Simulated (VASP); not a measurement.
# WSe2 in VASP: single point with r2SCAN+rVV10

Aim: the single point of WSe2 with r2SCAN+rVV10.

Everything below comes from runs of VASP 6.6.1. Logs are shortened: lines on timing, memory, paths and dates and some standing lists are left out, and cuts for length are marked.

## Step 1: The cell of the first run

The cell holds a slab with vacuum, 3 atoms: a = 3.276 Å, b = 3.276 Å, c = 26.140 Å, α = 90.00°, β = 90.00°, γ = 120.00°.

## Step 2: Single point, r2SCAN+rVV10

Contents of POSCAR:

```
WSe2
1.0
    3.2755403552      0.0000000000      0.0000000000
   -1.6377701776      2.8367011587      0.0000000000
    0.0000000000      0.0000000000     26.1400000000
Se W
2 1
Direct
    0.6666666667      0.3333333333      0.2935901036
    0.6666666667      0.3333333333      0.4215938355
    0.3333333333      0.6666666667      0.3575818458
```

Contents of INCAR.step1:

```
SYSTEM = WSe2
PREC = Accurate ; ENCUT = 440
ISMEAR = 0 ; SIGMA = 0.04
LREAL = .False. ; LASPH = .True.
NELM = 120 ; LDIPOL = .True.
IDIPOL = 3 ; DIPOL = 0.5 0.5 0.358
NBANDS = 20 ; GGA = PE
ALGO = Normal ; EDIFF = 1E-5
LWAVE = .True. ; LCHARG = .False.
GGA_COMPAT = .False. ; NELMDL = -8
```

Contents of INCAR.step2:

```
SYSTEM = WSe2
PREC = Accurate ; ENCUT = 440
EDIFF = 1E-6 ; ISMEAR = 0
SIGMA = 0.04 ; LREAL = .False.
LASPH = .True. ; NELM = 120
ALGO = Normal ; ISIF = 2
LWAVE = .False. ; LCHARG = .False.
LDIPOL = .True. ; IDIPOL = 3
DIPOL = 0.5 0.5 0.358 ; METAGGA = R2SCAN
LMIXTAU = .True. ; LUSE_VDW = .True.
IVDW_NL = 2 ; BPARAM = 11.95
CPARAM = 0.0093 ; NBANDS = 20
ISTART = 1 ; GGA_COMPAT = .False.
```

Contents of KPOINTS:

```
Automatic mesh
0
Gamma
  12 12 1
  0 0 0
```

Potentials or basis: VASP PAW PBE potentials, release 64 (Se, W_sv).

Started as:

```console
> cat potpaw_PBE.64/Se/POTCAR potpaw_PBE.64/W_sv/POTCAR > POTCAR
> cp INCAR.step1 INCAR
> mpirun -np 1 vasp_std > vasp.out
> cp INCAR.step2 INCAR
> mpirun -np 1 vasp_std > vasp.out
```

OUTCAR:

```text
SYSTEM = WSe2
   PREC = Accurate
   ENCUT = 440
   EDIFF = 1E-6
   ISMEAR = 0
   LREAL = .False.
   LASPH = .True.
   NELM = 120
   ISIF = 2
   METAGGA = R2SCAN
   IVDW_NL = 2
   BPARAM = 11.95
   ISTART = 1

 ion  position               nearest neighbor table
   1  0.667  0.333  0.294-   3 2.52   3 2.52   3 2.52
   2  0.667  0.333  0.422-   3 2.53   3 2.53   3 2.53
   3  0.333  0.667  0.358-   1 2.52   1 2.52   1 2.52   2 2.53   2 2.53   2 2.53

  LATTYP: Found a hexagonal cell.
 ALAT       =     3.2755403552
 C/A-ratio  =     7.9803626777

  Lattice vectors:

 A1 = (   3.2755403552,   0.0000000000,   0.0000000000)
 A2 = (  -1.6377701776,   2.8367011587,   0.0000000000)
 A3 = (   0.0000000000,   0.0000000000,  26.1400000000)

Analysis of symmetry for initial positions (statically):
=====================================================================
 Subroutine PRICEL returns:
 Original cell was already a primitive cell.

 Routine SETGRP: Setting up the symmetry group for a
 hexagonal supercell.

 Subroutine GETGRP returns: Found  6 space group operations
 (whereof  6 operations were pure point group operations)
 out of a pool of 24 trial point group operations.

The static configuration has the point symmetry C_3v.

Analysis of symmetry for dynamics (positions and initial velocities):
=====================================================================
 Subroutine PRICEL returns:
 Original cell was already a primitive cell.

 Routine SETGRP: Setting up the symmetry group for a
 hexagonal supercell.

 Subroutine GETGRP returns: Found  6 space group operations
 (whereof  6 operations were pure point group operations)
 out of a pool of 24 trial point group operations.

The dynamic configuration has the point symmetry C_3v.

 Subroutine INISYM returns: Found  6 space group operations
 (whereof  6 operations are pure point group operations),
 and found     1 'primitive' translations

----------------------------------------------------------------------------------------

                                     Primitive cell

  volume of cell :     242.8858

  direct lattice vectors                    reciprocal lattice vectors
     3.275540355  0.000000000  0.000000000     0.305293140  0.176261077  0.000000000
    -1.637770178  2.836701159  0.000000000     0.000000000  0.352522153  0.000000000
     0.000000000  0.000000000 26.140000000     0.000000000  0.000000000  0.038255547

  length of vectors
     3.275540355  3.275540355 26.140000000     0.352522153  0.352522153  0.038255547

  position of ions in fractional coordinates (direct lattice)
     0.666666667  0.333333333  0.293590104
     0.666666667  0.333333333  0.421593835
     0.333333333  0.666666667  0.357581846

  ion indices of the primitive-cell ions
   primitive index   ion index
                 1           1
                 2           2
                 3           3

----------------------------------------------------------------------------------------

 KPOINTS: Automatic mesh

Automatic generation of k-mesh.
 Grid dimensions read from file:
 generate k-points for:   12   12    1

 Generating k-lattice:

  Cartesian coordinates                     Fractional coordinates (reciprocal lattice)
     0.025441095  0.014688423  0.000000000     0.083333333  0.000000000  0.000000000
     0.000000000  0.029376846  0.000000000     0.000000000  0.083333333  0.000000000
     0.000000000  0.000000000  0.038255547     0.000000000  0.000000000  1.000000000

  Length of vectors
     0.029376846  0.029376846  0.038255547

  Shift w.r.t. Gamma in fractional coordinates (k-lattice)
     0.000000000  0.000000000  0.000000000

 Subroutine IBZKPT returns following result:
 ===========================================

 Found     19 irreducible k-points:

 Following reciprocal coordinates:
            Coordinates               Weight
  0.000000  0.000000  0.000000      1.000000
  0.083333  0.000000  0.000000      6.000000
  0.166667  0.000000  0.000000      6.000000
  0.250000  0.000000  0.000000      6.000000
  0.333333 -0.000000  0.000000      6.000000
  0.416667 -0.000000  0.000000      6.000000
[... 11 lines left out ...]
  0.333333  0.250000  0.000000     12.000000
  0.333333  0.333333  0.000000      2.000000
   k-points           NKPTS =     19   k-points in BZ     NKDIM =     19   number of bands    NBANDS=     20
   number of dos      NEDOS =    301   number of ions     NIONS =      3
   total plane-waves  NPLWV = 103680
   dimension x,y,z NGX =    24 NGY =   24 NGZ =  180
   dimension x,y,z NGXF=    48 NGYF=   48 NGZF=  360
   ions per type =               2   1
   NGX,Y,Z   is equivalent  to a cutoff of  12.18, 12.18, 11.45 a.u.
   NGXF,Y,Z  is equivalent  to a cutoff of  24.36, 24.36, 22.90 a.u.
 SYSTEM =  WSe2
   PREC   = accura    normal or accurate (medium, high low for compatibility)
   ISTART =      1    job   : 0-new  1-cont  2-samecut
   ICHARG =      0    charge: 1-file 2-atom 10-const
   ISPIN  =      1    spin polarized calculation?
   LNONCOLLINEAR =      F non collinear calculations
   LSORBIT =      F    spin-orbit coupling
   LASPH  =      T    aspherical Exc in radial PAW
   ENCUT  =  440.0 eV  32.34 Ry    5.69 a.u.   5.60  5.60 44.71*2*pi/ulx,y,z
   NELM   =    120;   NELMIN=  2; NELMDL=  0     # of ELM steps
   EDIFF  = 0.1E-05   stopping-criterion for ELM
   LREAL  =      F    real-space projection
   EDIFFG = 0.1E-04   stopping-criterion for IOM
   NSW    =      0    number of steps for IOM
   IBRION =     -1    ionic relax: 0-MD 1-quasi-New 2-CG
   NFREE  =      0    steps in history (QN), initial steepest desc. (CG)
   ISIF   =      2    stress and relaxation
   ISYM   =      2    0-nonsym 1-usesym 2-fastsym
   POTIM  = 0.5000    time-step for ionic-motion
   TEBEG  =    0.0;   TEEND  =   0.0 temperature during run
   PSTRESS=    0.0 pullay stress
   NELECT =      26.0000    total number of electrons
   NUPDOWN=      -1.0000    fix difference up-down
   EMIN   =  10.00;   EMAX   =-10.00  energy-range for DOS
   EFERMI =   0.00;   METHOD = LEGACY
   ISMEAR =     0;   SIGMA  =   0.04  broadening in eV -4-tet -1-fermi 0-gaus
   EFERMI_NEDOS =   21; number of points for ismear=-14 and -15
   IALGO  =     38    algorithm
   IMIX   =      4    mixing-type and parameters
     AMIX     =   0.40;   BMIX     =  1.00
     AMIX_MAG =   1.60;   BMIX_MAG =  1.00
  volume/ion in A,a.u.               =      80.96       546.36
  Fermi-wavevector in a.u.,A,eV,Ry     =   0.777318  1.468918  8.220951  0.604223
  Thomas-Fermi vector in A             =   1.879980
   LORBIT       =      0    0 simple, 1 ext, 2 COOP (PROOUT), +10 PAW based schemes
   METAGGA = R2SCAN    functional components
   LHFCALC =     F    Hartree Fock is set to
   AEXX    =    0.0000 exact exchange contribution
   IVDW_NL    =     2    kernel type
   BPARAM     =11.9500
   IVDW    =     0    specifies the selected vdW correction
   LEPSILON=     F    determine dielectric tensor
   LRPA    =     F    only Hartree local field effects (RPA)
 non-spin polarized calculation
 Gauss-broadening in eV      SIGMA  =   0.04
  energy-cutoff  :      440.00
  volume of cell :      242.89
 maximum number of plane-waves:      5140
 NGX is ok and might be reduce to    24
   NGX = 11   NGY = 11   NGZ = 89

 number of electron      25.9999997 magnetization

 dipolmoment           0.000000      0.000000     -0.000023 electrons x Angstroem

 Free energy of the ion-electron system (eV)
  ---------------------------------------------------
  ext. energy  EPLUGINS =         0.00000000
  ---------------------------------------------------
  free energy    TOTEN  =       -81.05692816 eV

  energy without entropy =      -81.05692816  energy(sigma->0) =      -81.05692816

 E-fermi :  -2.3726     XC(G=0):  -3.1441

 val. band max:       -2.5376870128   @ k =   0.3333   0.3333   0.0000
 cond. band min:      -0.7394957001   @ k =   0.3333   0.3333   0.0000
 fundamental gap:      1.7981913127
 Fermi energy:        -2.3726029477

 k-point     1 :       0.0000    0.0000    0.0000
  band No.  band energies     occupation
      1     -78.4860      2.00000
      2     -42.0945      2.00000
      3     -41.9513      2.00000
      4     -41.9513      2.00000
      5     -18.0566      2.00000
      6     -16.6965      2.00000
[... 12 lines left out ...]
     19       2.7154      0.00000
     20       2.9196      0.00000

 k-point     2 :       0.0833    0.0000    0.0000
  band No.  band energies     occupation
      1     -78.4852      2.00000
      2     -42.0910      2.00000
      3     -41.9692      2.00000
      4     -41.9555      2.00000
      5     -17.9445      2.00000
      6     -16.6407      2.00000
[... 12 lines left out ...]
     19       2.8526      0.00000
     20       3.0963      0.00000

 k-point     3 :       0.1667    0.0000    0.0000
  band No.  band energies     occupation
      1     -78.4828      2.00000
      2     -42.0815      2.00000
      3     -42.0178      2.00000
      4     -41.9668      2.00000
      5     -17.6231      2.00000
      6     -16.4812      2.00000
[... 12 lines left out ...]
     19       3.2484      0.00000
     20       3.5139      0.00000

 k-point     4 :       0.2500    0.0000    0.0000
  band No.  band energies     occupation
      1     -78.4796      2.00000
      2     -42.0836      2.00000
      3     -42.0684      2.00000
      4     -41.9823      2.00000
      5     -17.1389      2.00000
      6     -16.2436      2.00000
[... 314 lines left out ...]
 k-point    18 :       0.3333    0.2500    0.0000
  band No.  band energies     occupation
      1     -78.4721      2.00000
      2     -42.1678      2.00000
      3     -42.0890      2.00000
      4     -42.0375      2.00000
      5     -15.6789      2.00000
      6     -15.5350      2.00000
[... 12 lines left out ...]
     19       5.0087      0.00000
     20       6.4514      0.00000

 k-point    19 :       0.3333    0.3333    0.0000
  band No.  band energies     occupation
      1     -78.4717      2.00000
      2     -42.1471      2.00000
      3     -42.1206      2.00000
      4     -42.0357      2.00000
      5     -15.5826      2.00000
      6     -15.4842      2.00000
[... 12 lines left out ...]
     19       4.3209      0.00000
     20       6.7235      0.00000

------------------------ aborting loop because EDIFF is reached ----------------------------------------

 vacuum level on the upper side and lower side of the slab       (xc-potential included)         0.018         0.020

  FORCE on cell =-STRESS in cart. coord.  units (eV):
  Direction    XX          YY          ZZ          XY          YZ          ZX
  --------------------------------------------------------------------------------------
  -------------------------------------------------------------------------------------
  Total        0.9215698      0.9215698      0.2508728     -0.0000000      0.0000000      0.0000000
  in kB        6.0790640      6.0790640      1.6548627     -0.0000000      0.0000000      0.0000000
  external PRESSURE =       4.6043302 kB  Pullay stress =       0.0000000 kB

 VOLUME and BASIS-vectors are now :
 -----------------------------------------------------------------------------
  energy-cutoff  :      440.00
  volume of cell :      242.89
      direct lattice vectors                 reciprocal lattice vectors
     3.275540355  0.000000000  0.000000000     0.305293140  0.176261077  0.000000000
    -1.637770178  2.836701159  0.000000000     0.000000000  0.352522153  0.000000000
     0.000000000  0.000000000 26.140000000     0.000000000  0.000000000  0.038255547

 POSITION                                       TOTAL-FORCE (eV/Angst)
 -----------------------------------------------------------------------------------
      1.63777      0.94557      7.67445         0.000000      0.000000     -0.087619
      1.63777      0.94557     11.02046        -0.000000      0.000000      0.079424
     -0.00000      1.89113      9.34719         0.000000     -0.000000      0.008195
 -----------------------------------------------------------------------------------
    total drift:                                0.000001     -0.000000      0.000689

  FREE ENERGIE OF THE ION-ELECTRON SYSTEM (eV)
  ---------------------------------------------------
  free  energy   TOTEN  =       -81.0569281646 eV

  energy  without entropy=      -81.0569281646  energy(sigma->0) =      -81.05692816

 vacuum level on the upper side and lower side of the slab         2.782         2.784
```

It took 7.3 min on 1 thread of Intel Xeon 8481C, shared host; peak memory 0.74 GiB.

What came out:

```yaml
Free_energy: -81.0569 eV
Largest_force: 0.088 eV/Å
Band_gap_on_the_k_mesh: 1.80 eV
```

Forces on the atoms (eV/Å):
```
Se   0.000  0.000 -0.088
Se   0.000  0.000  0.079
W    0.000  0.000  0.008
```

Levels at points of the mesh, in eV from the valence-band top:
| k point | band 10 | band 11 | band 12 | band 13 | band 14 | band 15 | band 16 | band 17 |
| --- | --- | --- | --- | --- | --- | --- | --- | --- |
| (0.00, 0.00, 0.00) | -2.38 | -1.28 | -1.28 | -0.40 | 3.20 | 3.20 | 3.36 | 3.36 |
| (0.50, 0.00, 0.00) | -3.17 | -2.34 | -1.08 | -0.99 | 2.66 | 3.01 | 4.09 | 4.71 |

Caveat: the PAW data sets were made with another functional, which shifts forces and pressure a little; spin-orbit coupling is left out, which moves the levels of the heavy elements.
